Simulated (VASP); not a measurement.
# SiC (Cmc2_1) in VASP: notebook

Runs on SiC. Level: r2SCAN. Tasks: single point.

All numbers are computed with VASP 6.6.1; they aren't measurements. Logs are shortened: lines on timing, memory, paths and dates and some standing lists are left out, and cuts for length are marked.

### Step 1. The cell of the first run

It takes space group Cmc2_1 (No. 36, orthorhombic). The conventional cell has a = 3.107 Å, b = 5.323 Å, c = 4.978 Å, α = 90.00°, β = 90.00°, γ = 90.00°. Within 2.5 Å of Si (site symmetry m) lie 4 C at 1.88 to 1.89 Å. C (site symmetry m) has 4 Si at 1.88 to 1.89 Å within 2.5 Å.

### Step 2. Single point, r2SCAN

POSCAR

```
SiC
1.0
    3.1066653474      0.0000000000      0.0000087016
    0.0000000000      4.9784048409      0.0000000000
    1.5533401499      0.0000000000      2.6613109199
Si C
2 2
Direct
    0.3332950467     -0.0036286146      0.3334090932
    0.6667049533      0.4963713854      0.6665909068
    0.3324085370      0.6186286146      0.3351881593
    0.6675914630      0.1186286146      0.6648118407
```

INCAR.step1

```
SYSTEM = SiC
ALGO = Normal
EDIFF = 1E-5
ENCUT = 660
GGA = PE
GGA_COMPAT = .FALSE.
ISMEAR = 0
LASPH = .TRUE.
LCHARG = .FALSE.
LREAL = .FALSE.
LWAVE = .TRUE.
NBANDS = 16
NELM = 120
PREC = Accurate
SIGMA = 0.02
```

INCAR.step2

```
SYSTEM = SiC
ALGO = Normal
EDIFF = 1E-6
ENCUT = 660
GGA_COMPAT = .FALSE.
ISIF = 2
ISMEAR = 0
ISTART = 1
LASPH = .TRUE.
LCHARG = .FALSE.
LMIXTAU = .TRUE.
LREAL = .FALSE.
LWAVE = .FALSE.
METAGGA = R2SCAN
NBANDS = 16
NELM = 120
PREC = Accurate
SIGMA = 0.02
```

KPOINTS

```
k-points
0
G
  9 6 10
  0 0 0
```

Potentials or basis: VASP PAW PBE potentials, release 64 (Si, C).

Launch:

```bash
$ cat potpaw_PBE.64/Si/POTCAR potpaw_PBE.64/C/POTCAR > POTCAR
$ cp INCAR.step1 INCAR
$ mpirun -np 1 vasp_std > vasp.out
$ cp INCAR.step2 INCAR
$ mpirun -np 1 vasp_std > vasp.out
```

OUTCAR:

```text
SYSTEM = SiC
   EDIFF = 1E-6
   ENCUT = 660
   ISIF = 2
   ISMEAR = 0
   ISTART = 1
   LASPH = .TRUE.
   LREAL = .FALSE.
   METAGGA = R2SCAN
   NELM = 120
   PREC = Accurate

 ion  position               nearest neighbor table
   1  0.333  0.996  0.333-   4 1.88   3 1.88   4 1.89   4 1.89   2 3.06   2 3.06   2 3.07   2 3.07
                             2 3.07   2 3.07
   2  0.667  0.496  0.667-   3 1.88   4 1.88   3 1.89   3 1.89   1 3.06   1 3.06   1 3.07   1 3.07
                             1 3.07   1 3.07
   3  0.332  0.619  0.335-   2 1.88   1 1.88   2 1.89   2 1.89
   4  0.668  0.119  0.665-   1 1.88   2 1.88   1 1.89   1 1.89

  LATTYP: Found a base centered orthorhombic cell.
 ALAT       =     3.1066653474
 B/A-ratio  =     1.7132882184
 C/A-ratio  =     1.6024915091

  Lattice vectors:

 A1 = (   1.5533401499,   0.0000000000,   2.6613109199)
 A2 = (   1.5533251975,   0.0000000000,  -2.6613022183)
 A3 = (   0.0000000000,   4.9784048409,   0.0000000000)

Analysis of symmetry for initial positions (statically):
=====================================================================
 Subroutine PRICEL returns:
 Original cell was already a primitive cell.

 Routine SETGRP: Setting up the symmetry group for a
 base centered orthorhombic supercell.

 Subroutine GETGRP returns: Found  4 space group operations
 (whereof  2 operations were pure point group operations)
 out of a pool of  8 trial point group operations.

The static configuration has the point symmetry C_1h.
 The point group associated with its full space group is C_2v.

Analysis of symmetry for dynamics (positions and initial velocities):
=====================================================================
 Subroutine PRICEL returns:
 Original cell was already a primitive cell.

 Routine SETGRP: Setting up the symmetry group for a
 base centered orthorhombic supercell.

 Subroutine GETGRP returns: Found  4 space group operations
 (whereof  2 operations were pure point group operations)
 out of a pool of  8 trial point group operations.

The dynamic configuration has the point symmetry C_1h.
 The point group associated with its full space group is C_2v.

 Subroutine INISYM returns: Found  4 space group operations
 (whereof  2 operations are pure point group operations),
 and found     1 'primitive' translations

----------------------------------------------------------------------------------------

                                     Primitive cell

  volume of cell :      41.1604

  direct lattice vectors                    reciprocal lattice vectors
     3.106665347  0.000000000  0.000008702     0.321889075  0.000000000 -0.187878545
     0.000000000  4.978404841  0.000000000     0.000000000  0.200867553  0.000000000
     1.553340150  0.000000000  2.661310920    -0.000001052  0.000000000  0.375755282

  length of vectors
     3.106665347  4.978404841  3.081467416     0.372707559  0.200867553  0.375755282

  position of ions in fractional coordinates (direct lattice)
     0.333295047  0.996371385  0.333409093
     0.666704953  0.496371385  0.666590907
     0.332408537  0.618628615  0.335188159
     0.667591463  0.118628615  0.664811841

  ion indices of the primitive-cell ions
   primitive index   ion index
                 1           1
                 2           2
                 3           3
                 4           4

----------------------------------------------------------------------------------------

 KPOINTS: k-points

Automatic generation of k-mesh.
 Grid dimensions read from file:
 generate k-points for:    9    6   10

 Generating k-lattice:

  Cartesian coordinates                     Fractional coordinates (reciprocal lattice)
     0.035765453  0.000000000 -0.020875394     0.111111111  0.000000000  0.000000000
     0.000000000  0.033477926  0.000000000     0.000000000  0.166666667  0.000000000
    -0.000000105  0.000000000  0.037575528     0.000000000  0.000000000  0.100000000

  Length of vectors
     0.041411951  0.033477926  0.037575528

  Shift w.r.t. Gamma in fractional coordinates (k-lattice)
     0.000000000  0.000000000  0.000000000

 -----------------------------------------------------------------------------
|                                                                             |
|           W    W    AA    RRRRR   N    N  II  N    N   GGGG   !!!           |
|           W    W   A  A   R    R  NN   N  II  NN   N  G    G  !!!           |
|           W    W  A    A  R    R  N N  N  II  N N  N  G       !!!           |
|           W WW W  AAAAAA  RRRRR   N  N N  II  N  N N  G  GGG   !            |
|           WW  WW  A    A  R   R   N   NN  II  N   NN  G    G                |
|           W    W  A    A  R    R  N    N  II  N    N   GGGG   !!!           |
|                                                                             |
|     Your reciprocal lattice and k-lattice belong to different lattice       |
|     classes:                                                                |
|                                                                             |
|        The reciprocal lattice is base centered orthorhombic,                |
|        whereas your k-lattice is simple monoclinic.                         |
|                                                                             |
|     Results are often still useful ...                                      |
|                                                                             |
 -----------------------------------------------------------------------------

 WARNING: IBZKPT: internal override: KBLOWUP is changed to .FALSE.
      ... skipping the blow-up phase ...

 Subroutine IBZKPT returns following result:
 ===========================================

 Found    184 irreducible k-points:

 Following reciprocal coordinates:
            Coordinates               Weight
  0.000000  0.000000  0.000000      1.000000
  0.111111  0.000000 -0.000000      2.000000
  0.222222  0.000000  0.000000      2.000000
  0.333333  0.000000  0.000000      2.000000
  0.444444  0.000000  0.000000      2.000000
  0.000000  0.166667  0.000000      2.000000
[... 16 lines left out ...]
  0.222222  0.000000  0.100000      2.000000
  0.333333  0.000000  0.100000      2.000000
 [... further k-points ...]
   k-points           NKPTS =    184   k-points in BZ     NKDIM =    184   number of bands    NBANDS=     16
   number of dos      NEDOS =    301   number of ions     NIONS =      4
   total plane-waves  NPLWV =  32928
   dimension x,y,z NGX =    28 NGY =   42 NGZ =   28
   dimension x,y,z NGXF=    56 NGYF=   84 NGZF=   56
   ions per type =               2   2
   NGX,Y,Z   is equivalent  to a cutoff of  14.98, 14.03, 15.11 a.u.
   NGXF,Y,Z  is equivalent  to a cutoff of  29.97, 28.05, 30.21 a.u.
 SYSTEM =  SiC
   PREC   = accura    normal or accurate (medium, high low for compatibility)
   ISTART =      1    job   : 0-new  1-cont  2-samecut
   ICHARG =      0    charge: 1-file 2-atom 10-const
   ISPIN  =      1    spin polarized calculation?
   LNONCOLLINEAR =      F non collinear calculations
   LSORBIT =      F    spin-orbit coupling
   LASPH  =      T    aspherical Exc in radial PAW
   ENCUT  =  660.0 eV  48.51 Ry    6.96 a.u.   6.51 10.43  6.45*2*pi/ulx,y,z
   NELM   =    120;   NELMIN=  2; NELMDL=  0     # of ELM steps
   EDIFF  = 0.1E-05   stopping-criterion for ELM
   LREAL  =      F    real-space projection
   EDIFFG = 0.1E-04   stopping-criterion for IOM
   NSW    =      0    number of steps for IOM
   IBRION =     -1    ionic relax: 0-MD 1-quasi-New 2-CG
   NFREE  =      0    steps in history (QN), initial steepest desc. (CG)
   ISIF   =      2    stress and relaxation
   ISYM   =      2    0-nonsym 1-usesym 2-fastsym
   POTIM  = 0.5000    time-step for ionic-motion
   TEBEG  =    0.0;   TEEND  =   0.0 temperature during run
   PSTRESS=    0.0 pullay stress
   NELECT =      16.0000    total number of electrons
   NUPDOWN=      -1.0000    fix difference up-down
   EMIN   =  10.00;   EMAX   =-10.00  energy-range for DOS
   EFERMI =   0.00;   METHOD = LEGACY
   ISMEAR =     0;   SIGMA  =   0.02  broadening in eV -4-tet -1-fermi 0-gaus
   EFERMI_NEDOS =   21; number of points for ismear=-14 and -15
   IALGO  =     38    algorithm
   IMIX   =      4    mixing-type and parameters
     AMIX     =   0.40;   BMIX     =  1.00
     AMIX_MAG =   1.60;   BMIX_MAG =  1.00
  volume/ion in A,a.u.               =      10.29        69.44
  Fermi-wavevector in a.u.,A,eV,Ry     =   1.194781  2.257809 19.422338  1.427502
  Thomas-Fermi vector in A             =   2.330763
   LORBIT       =      0    0 simple, 1 ext, 2 COOP (PROOUT), +10 PAW based schemes
   METAGGA = R2SCAN    functional components
   LHFCALC =     F    Hartree Fock is set to
   AEXX    =    0.0000 exact exchange contribution
   IVDW    =     0    specifies the selected vdW correction
   LEPSILON=     F    determine dielectric tensor
   LRPA    =     F    only Hartree local field effects (RPA)
 non-spin polarized calculation
 Gauss-broadening in eV      SIGMA  =   0.02
  energy-cutoff  :      660.00
  volume of cell :       41.16
 maximum number of plane-waves:      1609
 NGX is ok and might be reduce to    28

 number of electron      16.0000000 magnetization

 Free energy of the ion-electron system (eV)
  ---------------------------------------------------
  ext. energy  EPLUGINS =         0.00000000
  ---------------------------------------------------
  free energy    TOTEN  =       -38.62739204 eV

  energy without entropy =      -38.62739204  energy(sigma->0) =      -38.62739204

 E-fermi :   8.2906     XC(G=0): -11.9476

 val. band max:        8.2117477054   @ k =   0.0000   0.0000   0.0000
 cond. band min:      11.0011638220   @ k =  -0.3333   0.0000   0.3000
 fundamental gap:      2.7894161165
 Fermi energy:         8.2905586109

 k-point     1 :       0.0000    0.0000    0.0000
  band No.  band energies     occupation
      1      -8.1963      2.00000
      2      -4.4091      2.00000
      3      -0.7572      2.00000
      4       6.6087      2.00000
      5       6.7323      2.00000
      6       8.1047      2.00000
[... 8 lines left out ...]
     15      17.8195      0.00000
     16      20.0241      0.00000

 k-point     2 :       0.1111    0.0000   -0.0000
  band No.  band energies     occupation
      1      -7.9784      2.00000
      2      -4.2293      2.00000
      3      -0.5574      2.00000
      4       5.4818      2.00000
      5       6.3432      2.00000
      6       7.3251      2.00000
[... 8 lines left out ...]
     15      18.3279      0.00000
     16      18.8192      0.00000

 k-point     3 :       0.2222    0.0000    0.0000
  band No.  band energies     occupation
      1      -7.3366      2.00000
      2      -3.7298      2.00000
      3       0.0038      2.00000
      4       3.3088      2.00000
      5       5.5671      2.00000
      6       5.6462      2.00000
[... 8 lines left out ...]
     15      18.7947      0.00000
     16      19.2870      0.00000

 k-point     4 :       0.3333    0.0000    0.0000
  band No.  band energies     occupation
      1      -6.3223      2.00000
      2      -3.1250      2.00000
      3       0.4911      2.00000
      4       1.7202      2.00000
      5       3.6453      2.00000
      6       5.0306      2.00000
[... 8 lines left out ...]
     15      19.9201      0.00000
     16      21.1569      0.00000
[... 324 lines left out ...]
 k-point    22 :       0.1111    0.0000    0.1000
  band No.  band energies     occupation
      1      -7.9983      2.00000
      2      -4.2456      2.00000
      3      -0.5756      2.00000
      4       5.5710      2.00000
      5       6.3664      2.00000
      6       7.3955      2.00000
[... 8 lines left out ...]
     15      18.2702      0.00000
     16      18.8987      0.00000

 k-point    23 :       0.2222    0.0000    0.1000
  band No.  band energies     occupation
      1      -7.5498      2.00000
      2      -3.8897      2.00000
      3      -0.1758      2.00000
      4       4.1082      2.00000
      5       5.2713      2.00000
      6       6.4847      2.00000
[... 8 lines left out ...]
     15      18.5839      0.00000
     16      18.9343      0.00000

 k-point    24 :       0.3333    0.0000    0.1000
  band No.  band energies     occupation
      1      -6.7002      2.00000
      2      -3.3044      2.00000
      3       0.4658      2.00000
      4       2.2892      2.00000
      5       4.0542      2.00000
      6       5.0569      2.00000
[... 8 lines left out ...]
     15      19.1313      0.00000
     16      20.4714      0.00000

 [... further k-points ...]

------------------------ aborting loop because EDIFF is reached ----------------------------------------

  FORCE on cell =-STRESS in cart. coord.  units (eV):
  Direction    XX          YY          ZZ          XY          YZ          ZX
  --------------------------------------------------------------------------------------
  -------------------------------------------------------------------------------------
  Total       -1.2821034      1.8509304     -0.1044759      0.0000000     -0.0000000     -0.0000039
  in kB      -49.9061464     72.0478600     -4.0667477      0.0000000     -0.0000000     -0.0001512
  external PRESSURE =       6.0249886 kB  Pullay stress =       0.0000000 kB

 VOLUME and BASIS-vectors are now :
 -----------------------------------------------------------------------------
  energy-cutoff  :      660.00
  volume of cell :       41.16
      direct lattice vectors                 reciprocal lattice vectors
     3.106665347  0.000000000  0.000008702     0.321889075  0.000000000 -0.187878545
     0.000000000  4.978404841  0.000000000     0.000000000  0.200867553  0.000000000
     1.553340150  0.000000000  2.661310920    -0.000001052  0.000000000  0.375755282

 POSITION                                       TOTAL-FORCE (eV/Angst)
 -----------------------------------------------------------------------------------
      1.55333      4.96034      0.88731         0.000000     -0.001113      0.000777
      3.10667      2.47114      1.77401        -0.000000     -0.001113     -0.000777
      1.55334      3.07978      0.89204         0.000000      0.001113      0.000330
      3.10666      0.59058      1.76928        -0.000000      0.001113     -0.000330
 -----------------------------------------------------------------------------------
    total drift:                               -0.000493      0.000088     -0.000322

  FREE ENERGIE OF THE ION-ELECTRON SYSTEM (eV)
  ---------------------------------------------------
  free  energy   TOTEN  =       -38.6273920358 eV

  energy  without entropy=      -38.6273920358  energy(sigma->0) =      -38.62739204
```

It took 10 min on 1 thread of Oxide Virtual Turin-like, shared host; peak memory 0.25 GiB.

Results:

```yaml
Free_energy: -38.6274 eV
Pressure: 0.6 GPa
Band_gap_on_the_k_mesh: 2.79 eV (least direct gap 4.28 eV)
```

Levels at points of the mesh, in eV from the valence-band top:
```
           k point  band 6  band 7  band 8  band 9  band 10  band 11
(0.00, 0.00, 0.00)   -0.11   -0.02    0.00    5.08     6.96     7.05
(0.00, 0.50, 0.00)   -0.92   -0.81   -0.81    6.28     6.28     7.69
(0.00, 0.00, 0.50)   -3.72   -3.34   -1.36    2.92     4.73     7.33
(0.00, 0.50, 0.50)   -2.76   -2.34   -2.34    3.70     3.70     5.84
```

Caveat: the stress differs along the axes, from -5 to 7 GPa; the PAW data sets were made with another functional, which shifts forces and pressure a little.

### Step 3. Single point, r2SCAN

POSCAR is that of step 2.

INCAR.step1

```
SYSTEM = SiC
ALGO     = Normal         ! electronic algorithm
EDIFF    = 1E-5           ! SCF threshold, eV
ENCUT    = 660            ! plane-wave cutoff, eV
GGA      = PE             ! functional
GGA_COMPAT= .False.      
ISMEAR   = 0              ! smearing method
ISYM     = 0            
LASPH    = .True.         ! aspherical terms in the spheres
LCHARG   = .False.        ! write CHGCAR
LREAL    = .False.        ! projectors in reciprocal space
LWAVE    = .True.         ! write WAVECAR
NBANDS   = 16             ! bands
NELM     = 120            ! most SCF steps
PREC     = Accurate       ! precision mode
SIGMA    = 0.02           ! smearing width, eV
```

INCAR.step2

```
SYSTEM = SiC
ALGO     = Normal         ! electronic algorithm
EDIFF    = 1E-6           ! SCF threshold, eV
ENCUT    = 660            ! plane-wave cutoff, eV
GGA_COMPAT= .False.      
ISIF     = 2              ! what is computed and relaxed
ISMEAR   = 0              ! smearing method
ISTART   = 1            
ISYM     = 0            
LASPH    = .True.         ! aspherical terms in the spheres
LCHARG   = .True.         ! write CHGCAR
LELF     = .True.         ! ELF
LMIXTAU  = .True.       
LREAL    = .False.        ! projectors in reciprocal space
LVHAR    = .True.       
LWAVE    = .False.        ! write WAVECAR
METAGGA  = R2SCAN         ! meta-GGA
NBANDS   = 16             ! bands
NELM     = 120            ! most SCF steps
PREC     = Accurate       ! precision mode
SIGMA    = 0.02           ! smearing width, eV
```

KPOINTS

```
k-points
0
Gamma
  9 6 10
  0 0 0
```

Potentials or basis: VASP PAW PBE potentials, release 64 (Si, C).

Launch:

```bash
$ cat potpaw_PBE.64/Si/POTCAR potpaw_PBE.64/C/POTCAR > POTCAR
$ cp INCAR.step1 INCAR
$ mpirun -np 1 vasp_std > vasp.out
$ cp INCAR.step2 INCAR
$ mpirun -np 1 vasp_std > vasp.out
```

Wall time 17 min (1 thread of Oxide Virtual Turin-like, shared host); peak memory 0.31 GiB.

Results (log left out):

```
Free energy            : -38.6274 eV
Pressure               : 0.6 GPa
Band gap on the k mesh : 2.79 eV (least direct gap 4.28 eV)
```

Stress tensor (GPa, compression positive):
```
-4.99  0.00  0.00
 0.00  7.20  0.00
 0.00  0.00 -0.41
```

Levels at points of the mesh, in eV from the valence-band top:
```csv
k point,band 6,band 7,band 8,band 9,band 10,band 11
"(0.00, 0.00, 0.00)",-0.11,-0.02,0.00,5.08,6.96,7.05
"(0.00, 0.50, 0.00)",-0.92,-0.81,-0.81,6.28,6.28,7.69
"(0.00, 0.00, 0.50)",-3.72,-3.34,-1.36,2.92,4.73,7.33
"(0.00, 0.50, 0.50)",-2.76,-2.34,-2.34,3.70,3.70,5.84
```

Caveat: the stress differs along the axes, from -5 to 7 GPa; the PAW data sets were made with another functional, which shifts forces and pressure a little. A k mesh can miss the band edges.

(Continued in part 2 of 2.)
